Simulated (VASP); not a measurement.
Wanted: the native input for a VASP 6.6.1 run.

| Property | Result |
| --- | --- |
| Task | single point |
| Functional | PBE |
| Potentials or basis | VASP PAW PBE potentials, release 64 (W_sv, C, N, H) |
| Cutoff | 520 eV |
| k mesh | 2 × 2 × 1 |
| Occupations | fermi-dirac, width 0.1 eV |
| Spin | no spin polarisation |
| Dipole correction | no |
| Further INCAR settings | ALGO = Normal; EDIFF = 1e-06; NBANDS = 90; NELMDL = -8 |

The structure of H2W8C8N lies in POSCAR:

```
H2W8C8N
1.0
    5.8031600000      0.0000000000      0.0000000000
   -2.9015800000      5.0256840000      0.0000000000
    0.0000000000      0.0000000000     17.2580050000
W C N H
8 8 1 2
Direct
    0.0000000000      0.0000000000      0.0579441251
   -0.0270477081     -0.0020892678      0.2292211643
   -0.0000059017      0.4999916429      0.0579441251
   -0.0273717080      0.4872371602      0.2250955426
    0.5000034464      0.0000000000      0.0579441251
    0.4807570114      0.0171319964      0.2290125655
    0.4999975447      0.4999916429      0.0579441251
    0.4759117362      0.4960717785      0.2194401960
    0.3021936174      0.1509446276      0.1283810035
    0.3199560270      0.1694097759      0.2896510923
    0.3390161953      0.6771018631      0.1325819525
    0.3108595701      0.6872696333      0.2906940866
    0.8090698533      0.1936054873      0.1333641982
    0.8212770132      0.1728719912      0.2974098107
    0.8382559862      0.6659591013      0.1274654863
    0.7968810192      0.6633723887      0.2983600943
   -0.1587179369     -0.2849363390      0.3725169856
   -0.0993108334      0.0925645146      0.3414009904
    0.0001865384     -0.3073213517      0.3804321531
```

The input as run:

INCAR

```
ALGO = Normal
EDIFF = 1E-6
ENCUT = 520
GGA = PE
GGA_COMPAT = False
ISIF = 2
ISMEAR = -1
LASPH = True
LCHARG = False
LREAL = False
LWAVE = False
NBANDS = 90
NELM = 120
NELMDL = -8
PREC = Accurate
SIGMA = 0.1
```

KPOINTS

```
k-points
0
Gamma
  2 2 1
```

Potentials or basis: VASP PAW PBE potentials, release 64 (W_sv, C, N, H).

The run is started by

```console
$ cat potpaw_PBE.64/W_sv/POTCAR potpaw_PBE.64/C/POTCAR potpaw_PBE.64/N/POTCAR potpaw_PBE.64/H/POTCAR > POTCAR
$ mpirun -np 1 vasp_std > vasp.out
```

Results of the run:

```
Largest force          : 3.753 eV/Å
Band gap on the k mesh : zero (an odd number of electrons rules out a gap without spin polarisation)
```

Caveat: the k points lie up to 0.63 Å⁻¹ apart, too coarse for converged energies and pressures of a metal; there is no dipole correction, which matters where the two faces differ; spin-orbit coupling is left out, which moves the levels of the heavy elements; an odd number of electrons without spin polarisation forces a metal; a magnetic or distorted state may lie lower.

Run time: 14 min on 1 thread of Intel Xeon 8259CL, with other jobs on the host, peak memory 0.69 GiB.
